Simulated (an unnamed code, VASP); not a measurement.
SnO: VASP beside the unnamed code

```
Sn O
1.0
     3.93973    0.00000    0.00000
     0.00000    3.37629    0.00000
     0.00000    0.00000   22.82681
Sn O
4 4
Direct
  0.12895 0.25000 0.31382
  0.62895 0.75000 0.19714
  0.79561 0.08333 0.62325
  0.29561 0.58333 0.50657
  0.43105 0.75000 0.28463
  0.93105 0.25000 0.22632
  0.49351 0.58333 0.59406
  0.99351 0.08333 0.53576
```

Alike in both runs: task single point; functional PBE; dispersion D3(BJ); k mesh 7 × 8 × 1; occupations gaussian, width 0.05 eV; no spin polarisation.

|  | VASP | unnamed code |
| --- | --- | --- |
| version | VASP 6.6.1 | unnamed code |
| potentials or method | VASP PAW PBE potentials, release 64 (Sn_d, O) | scalar-relativistic, plane waves, PAW |
| plane-wave cutoff (eV) | 520 | 420 |
| valence electrons in the cell | 80 | 80 |

|  | VASP | unnamed code | unnamed code less VASP |
| --- | --- | --- | --- |
| gap on the k mesh at the Fermi level (eV) | 2.37 | 2.39 | +0.021 |
| least direct gap on the mesh (eV) | 2.66 | 2.67 | +0.014 |
| rms of the force components (eV/Å) | 0.053 | 0.024 | -0.0296 |

The unnamed code's warnings: xc potential rough in thin density.

How long it took:

|  | VASP | unnamed code |
| --- | --- | --- |
| wall time | not given | 12 s |
| run on | 1 core | 2 threads |
| processor | Intel Xeon 8259CL | Intel Xeon 6975P-C (Granite Rapids) |
| launch command | `mpirun -np 1 vasp_std > vasp.out` | `dft run input.yaml --threads 2 --pin off --max-ram 6144MiB --backend cpu --events-out ev --progress --plain --runs-dir out` |

Each run was timed once on a host shared with other jobs, which can slow it. A run may also have computed things that aren't shown. The unnamed code was a development build. These times show the scale of the cost.
